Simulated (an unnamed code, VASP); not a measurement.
## Two plane-wave programs on Rb

```
Rb
1.0
     4.58293    0.00000    0.00000
    -2.29146    3.96893    0.00000
     0.00000    0.00000    7.55701
Rb
2
Cartesian
  0.0000 2.6460 1.8893
  2.2915 1.3230 5.6678
```

Alike in both runs: task single point; functional LDA; k mesh 9 × 9 × 5; occupations fermi-dirac, width 0.1 eV; no spin polarisation.

|  | VASP | unnamed code |
| --- | --- | --- |
| version | VASP 6.6.1 | unnamed code |
| potentials or method | VASP PAW LDA potentials, release 64 (Rb_sv), cutoff 520 eV | plane waves (420 eV) with PAW, scalar-relativistic |
| valence electrons in the cell | 18 | 18 |

|  | VASP | unnamed code | unnamed code less VASP |
| --- | --- | --- | --- |
| pressure (GPa) | 0.6 | 0.6 | 0.00 |

LDA's correlation is that of Perdew and Zunger in VASP and of Perdew and Wang (1992) in the unnamed code.
